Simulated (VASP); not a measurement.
Wanted: the native input for a VASP 6.6.1 run.

```
Task                   : single point
Functional             : r2SCAN
Potentials or basis    : VASP PAW PBE potentials, release 64 (Nb_sv, N)
Cutoff                 : 660 eV
k mesh                 : 7 × 7 × 7
Occupations            : gaussian, width 0.05 eV
Spin                   : collinear spin, ferromagnetic start
Starting moments       : [1.19, 1.19, 0.24, 0.24] μB
Fixed moment           : 4.4 μB
Hubbard terms          : Nb d U = 3.0 eV
Dipole correction      : no
Further INCAR settings : ALGO = Normal; EDIFF = 1e-06; NBANDS = 30
```

Crystal: NbN.

```
CELL_PARAMETERS angstrom
0.00000 2.19450 2.19450
2.19450 0.00000 2.19450
4.38900 4.38900 0.00000
ATOMIC_POSITIONS crystal
Nb 0.50000 0.50000 0.25000
Nb 0.50000 0.50000 0.75000
N 0.00000 0.00000 0.00000
N 0.00000 0.00000 0.50000
```

The input as run:

POSCAR

```
NbN
1.0
    0.0000000000      2.1945007300      2.1945007300
    2.1945007300      0.0000000000      2.1945007300
    4.3890014600      4.3890014600      0.0000000000
Nb N
2 2
Direct
    0.5000000000      0.5000000000      0.2500000000
    0.5000000000      0.5000000000      0.7500000000
    0.0000000000      0.0000000000      0.0000000000
    0.0000000000      0.0000000000      0.5000000000
```

INCAR.step1

```
SYSTEM = NbN
PREC = Accurate ; ENCUT = 660
ISMEAR = 0 ; SIGMA = 0.05
LREAL = .False. ; LASPH = .True.
NELM = 200 ; ISPIN = 2
MAGMOM = 1.19 1.19 0.24 0.24 ; NUPDOWN = 4.4
LMAXMIX = 4 ; LDAU = .True.
LDAUTYPE = 2 ; LDAUL = 2 -1
LDAUU = 3 0 ; LDAUJ = 0 0
NBANDS = 30 ; GGA = PE
ALGO = Normal ; EDIFF = 1E-5
LWAVE = .True. ; LCHARG = .False.
GGA_COMPAT = .False.
```

INCAR.step2

```
SYSTEM = NbN
PREC = Accurate ; ENCUT = 660
EDIFF = 1E-6 ; ISMEAR = 0
SIGMA = 0.05 ; LREAL = .False.
LASPH = .True. ; NELM = 200
ALGO = Normal ; ISIF = 2
LWAVE = .False. ; LCHARG = .False.
ISPIN = 2 ; MAGMOM = 1.19 1.19 0.24 0.24
LORBIT = 11 ; NUPDOWN = 4.4
LMAXMIX = 4 ; LDAU = .True.
LDAUTYPE = 2 ; LDAUL = 2 -1
LDAUU = 3 0 ; LDAUJ = 0 0
LDAUPRINT = 1 ; METAGGA = R2SCAN
LMIXTAU = .True. ; NBANDS = 30
ISTART = 1 ; GGA_COMPAT = .False.
```

KPOINTS

```
Automatic mesh
0
Gamma
  7 7 7
  0 0 0
```

Potentials or basis: VASP PAW PBE potentials, release 64 (Nb_sv, N).

The run is started by

```sh
$ cat potpaw_PBE.64/Nb_sv/POTCAR potpaw_PBE.64/N/POTCAR > POTCAR
$ cp INCAR.step1 INCAR
$ mpirun -np 1 vasp_std > vasp.out
$ cp INCAR.step2 INCAR
$ mpirun -np 1 vasp_std > vasp.out
```

It gave:

```json
{"Pressure": "45.4 GPa", "Net moment": "4.40 μB per cell", "Site moments": "Nb +1.57; N +0.23 μB", "Valence electrons inside the program's atomic spheres": "Nb 10.67; N 3.83"}
```

Caveat: the moment is held away from its start; the cell stands under pressure; the PAW data sets were made with another functional, which shifts forces and pressure a little; the total moment is fixed, so each spin has its own Fermi level and the state may be an excited one.

Wall time 16 min on 1 thread of Oxide Virtual Turin-like Processor, on a shared host, peak memory 0.29 GiB.
